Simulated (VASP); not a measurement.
# SiC (F-43m) in VASP: notebook, part 2 of 2

VASP 6.6.1. The steps go on from the part before.

## 4. Elastic constants, LDA

This run uses another cell than the first one, of 9.85 Å³/atom.

File INCAR:

```
PREC     = Accurate       # precision mode
ENCUT    = 600            # plane-wave cutoff, eV
EDIFF    = 1E-8           # SCF threshold, eV
ISMEAR   = 0              # smearing method
SIGMA    = 0.01           # smearing width, eV
LREAL    = F              # projectors in reciprocal space
LASPH    = T              # aspherical terms in the spheres
NELM     = 60             # most SCF steps
ALGO     = Normal         # electronic algorithm
ISIF     = 3              # what is computed and relaxed
LWAVE    = F              # write WAVECAR
LCHARG   = T              # write CHGCAR
GGA      = CA             # functional
IBRION   = 6              # ionic algorithm
NFREE    = 2            
POTIM    = 0.015          # step
NSW      = 1              # ionic steps
```

File KPOINTS:

```
regular mesh
0
Gamma
  12 12 12
```

File POSCAR:

```
SiC
1.0
    0.0000000000      2.1437760222      2.1437760222
    2.1437760222      0.0000000000      2.1437760222
    2.1437760222      2.1437760222      0.0000000000
Si C
1 1
Direct
    0.0000000000      0.0000000000      0.0000000000
    0.7500000000      0.7500000000      0.7500000000
```

Potentials or basis: VASP PAW LDA potentials, release 64 (Si, C).

Command:

```console
> cat potpaw_LDA.64/Si/POTCAR potpaw_LDA.64/C/POTCAR > POTCAR
> mpirun -np 1 vasp_std > vasp.out
```

OUTCAR:

```text
PREC = Accurate
   ENCUT = 600
   EDIFF = 1E-8
   ISMEAR = 0
   LREAL = F
   LASPH = T
   NELM = 60
   ISIF = 3
   GGA = CA
   IBRION = 6
   NFREE = 2
   POTIM = 0.015
   NSW = 1

 ion  position               nearest neighbor table
   1  0.000  0.000  0.000-   2 1.86   2 1.86   2 1.86   2 1.86
   2  0.750  0.750  0.750-   1 1.86   1 1.86   1 1.86   1 1.86

  LATTYP: Found a face centered cubic cell.
 ALAT       =     4.2875520444

  Lattice vectors:

 A1 = (   0.0000000000,   2.1437760222,   2.1437760222)
 A2 = (   2.1437760222,   0.0000000000,   2.1437760222)
 A3 = (   2.1437760222,   2.1437760222,   0.0000000000)

Analysis of symmetry for initial positions (statically):
=====================================================================
 Subroutine PRICEL returns:
 Original cell was already a primitive cell.

 Routine SETGRP: Setting up the symmetry group for a
 face centered cubic supercell.

 Subroutine GETGRP returns: Found 24 space group operations
 (whereof 24 operations were pure point group operations)
 out of a pool of 48 trial point group operations.

The static configuration has the point symmetry T_d .

Analysis of symmetry for dynamics (positions and initial velocities):
=====================================================================
 Subroutine PRICEL returns:
 Original cell was already a primitive cell.

 Routine SETGRP: Setting up the symmetry group for a
 face centered cubic supercell.

 Subroutine GETGRP returns: Found 24 space group operations
 (whereof 24 operations were pure point group operations)
 out of a pool of 48 trial point group operations.

The dynamic configuration has the point symmetry T_d .

 Subroutine INISYM returns: Found 24 space group operations
 (whereof 24 operations are pure point group operations),
 and found     1 'primitive' translations

----------------------------------------------------------------------------------------

                                     Primitive cell

  volume of cell :      19.7046

  direct lattice vectors                    reciprocal lattice vectors
     0.000000000  2.143776022  2.143776022    -0.233233320  0.233233320  0.233233320
     2.143776022  0.000000000  2.143776022     0.233233320 -0.233233320  0.233233320
     2.143776022  2.143776022  0.000000000     0.233233320  0.233233320 -0.233233320

  length of vectors
     3.031757125  3.031757125  3.031757125     0.403971961  0.403971961  0.403971961

  position of ions in fractional coordinates (direct lattice)
     0.000000000  0.000000000  0.000000000
     0.750000000  0.750000000  0.750000000

  ion indices of the primitive-cell ions
   primitive index   ion index
                 1           1
                 2           2
[... 301 lines left out ...]
--------------------------------------- Ionic step       17  -------------------------------------------

 number of electron       7.9999999 magnetization

 Free energy of the ion-electron system (eV)
  ---------------------------------------------------
  ext. energy  EPLUGINS =         0.00000000
  ---------------------------------------------------
  free energy    TOTEN  =       -16.62842897 eV

  energy without entropy =      -16.62842897  energy(sigma->0) =      -16.62842897

 E-fermi :   8.7877     XC(G=0): -11.7658

 val. band max:        8.6975776164   @ k =   0.0000   0.0000   0.0000
 cond. band min:       9.8879593151   @ k =   0.5000   0.5000   0.0000
 fundamental gap:      1.1903816988
 Fermi energy:         8.7877132234

 k-point     1 :       0.0000    0.0000    0.0000
  band No.  band energies     occupation
      1      -7.0762      2.00000
      2       8.5535      2.00000
      3       8.6267      2.00000
      4       8.6976      2.00000
      5      15.4959      0.00000
      6      16.1351      0.00000
      7      16.1628      0.00000
      8      16.1921      0.00000
[... 243 lines left out ...]
 k-point    24 :      -0.4167    0.1667    0.0000
  band No.  band energies     occupation
      1      -2.9492      2.00000
      2       0.3921      2.00000
      3       5.4494      2.00000
      4       7.0869      2.00000
      5      13.8450      0.00000
      6      16.6567      0.00000
      7      17.2872      0.00000
      8      20.1519      0.00000

 [... further k-points ...]

------------------------ aborting loop because EDIFF is reached ----------------------------------------

  FORCE on cell =-STRESS in cart. coord.  units (eV):
  Direction    XX          YY          ZZ          XY          YZ          ZX
  --------------------------------------------------------------------------------------
  -------------------------------------------------------------------------------------
  Total        0.8925152      0.8988397      0.8988397      0.0000000     -0.1555689      0.0000000
  in kB       72.5701408     73.0843882     73.0843882      0.0000000    -12.6492638      0.0000000
  external PRESSURE =      72.9129724 kB  Pullay stress =       0.0000000 kB
[... 17 lines left out ...]
  FREE ENERGIE OF THE ION-ELECTRON SYSTEM (eV)
  ---------------------------------------------------
  free  energy   TOTEN  =       -16.6284289697 eV

  energy  without entropy=      -16.6284289697  energy(sigma->0) =      -16.62842897

 INTERNAL STRAIN TENSORS FROM STRAINED CELLS
 ============================================

 INTERNAL STRAIN TENSOR FOR ION    1 for displacements in x,y,z  (eV/Angst):
          X           Y           Z          XY          YZ          ZX
  --------------------------------------------------------------------------------
  x    -0.00000    -0.00000    -0.00000    -0.00000   -10.37734    -0.00000
  y     0.00000    -0.00000    -0.00000    -0.00000    -0.00000   -10.37681
  z     0.00000    -0.00000    -0.00000   -10.37651    -0.00000     0.00000

 INTERNAL STRAIN TENSORS FROM DISPLACED ATOMS
 ============================================

 INTERNAL STRAIN TENSOR FOR ION    1 for displacements in x,y,z  (eV/Angst):
          X           Y           Z          XY          YZ          ZX
  --------------------------------------------------------------------------------
  x     0.00000    -0.00000    -0.00000     0.00000   -10.36976     0.00000
  y    -0.00000     0.00000    -0.00000     0.00000     0.00000   -10.36976
  z    -0.00000    -0.00000     0.00000   -10.36976     0.00000     0.00000

 INTERNAL STRAIN TENSOR FOR ION    2 for displacements in x,y,z  (eV/Angst):
          X           Y           Z          XY          YZ          ZX
  --------------------------------------------------------------------------------
  x    -0.00000     0.00000     0.00000     0.00000    10.36999     0.00000
  y     0.00000     0.00000     0.00000     0.00000     0.00000    10.36999
  z     0.00000     0.00000    -0.00000    10.36999     0.00000     0.00000

 Eigenvectors and eigenvalues of the dynamical matrix
 ----------------------------------------------------

   1 f  =   24.702098 THz   155.207857 2PiTHz  823.973285 cm-1   102.159621 meV
             X         Y         Z           dx          dy          dz
      0.000000  0.000000  0.000000     0.000000    0.547323    0.000000
      3.215664  3.215664  3.215664    -0.000000   -0.836921    0.000000
[... 21 lines left out ...]
   6 f/i=    0.000180 THz     0.001132 2PiTHz    0.006008 cm-1     0.000745 meV
             X         Y         Z           dx          dy          dz
      0.000000  0.000000  0.000000     0.120887   -0.828145    0.000000
      3.215664  3.215664  3.215664     0.079057   -0.541584    0.000000

--------------------------------------------------------------------------------------------------------

 ELASTIC MODULI CONTR FROM IONIC RELAXATION (kBar)
 Direction    XX          YY          ZZ          XY          YZ          ZX
 --------------------------------------------------------------------------------
 XX          -0.0000     -0.0000      0.0000     -0.0000      0.0000     -0.0000
 YY          -0.0000     -0.0000     -0.0000     -0.0000     -0.0000     -0.0000
 ZZ           0.0000     -0.0000     -0.0000      0.0000     -0.0000     -0.0000
 XY          -0.0000     -0.0000      0.0000   -416.2628     -0.0000      0.0000
 YZ           0.0000     -0.0000     -0.0000     -0.0000   -416.2628     -0.0000
 ZX          -0.0000     -0.0000     -0.0000      0.0000     -0.0000   -416.2628
 --------------------------------------------------------------------------------

 TOTAL ELASTIC MODULI (kBar)
 Direction    XX          YY          ZZ          XY          YZ          ZX
 --------------------------------------------------------------------------------
 XX        4224.2348   1617.3737   1617.3737     -0.0000      0.0000     -0.0000
 YY        1617.3737   4224.2348   1617.3737      0.0000     -0.0000      0.0000
 ZZ        1617.3737   1617.3737   4224.2348      0.0000      0.0000     -0.0000
 XY          -0.0000      0.0000      0.0000   2648.3992     -0.0000      0.0000
 YZ           0.0000     -0.0000      0.0000     -0.0000   2648.3992     -0.0000
 ZX          -0.0000      0.0000     -0.0000      0.0000     -0.0000   2648.3992
 --------------------------------------------------------------------------------
```

Wall time 5 min (1 thread of AMD EPYC 9R45 (Zen 5), shared host); peak memory 0.27 GiB.

Results:

- Elastic constants C11, C12, C44: 430, 169, 265 GPa
- Voigt bulk modulus: 256 GPa
- Highest phonon frequency at Γ, LO-TO splitting left out: 824 cm⁻¹

Phonon frequencies in cm⁻¹ (negative: imaginary):
```csv
q point,frequencies
"(0.000, 0.000, 0.000)",0 0 0 824 824 824
```

Elastic tensor in Voigt notation (GPa, in the Cartesian axes of the cell as first typed):
```
430 169 169   0   0   0
169 430 169   0   0   0
169 169 430   0   0   0
  0   0   0 265   0   0
  0   0   0   0 265   0
  0   0   0   0   0 265
```

Clamped-ion elastic tensor (GPa):
```
430 169 169   0   0   0
169 430 169   0   0   0
169 169 430   0   0   0
  0   0   0 306   0   0
  0   0   0   0 306   0
  0   0   0   0   0 306
```

Pressure term: the cell is under a pressure of 7.3 GPa, the mean of the first three numbers on the first "in kB" line of OUTCAR. That line isn't among those quoted here. VASP's IBRION = 6 tables leave the pressure out of the nine constants of the upper-left block (C11, C12, …, C33). This is a convention, and it matters only for a stressed cell: the moduli and the test of stability need the slopes of stress against strain, which include it. So 7.3 GPa was added to those nine, and the others, such as C44, are unchanged. That makes C11 430 GPa in place of 422, and the Voigt bulk modulus 256 GPa in place of 249. The table in the OUTCAR excerpt is as VASP printed it.

Caveat: the cell is under stress, which shifts elastic constants.
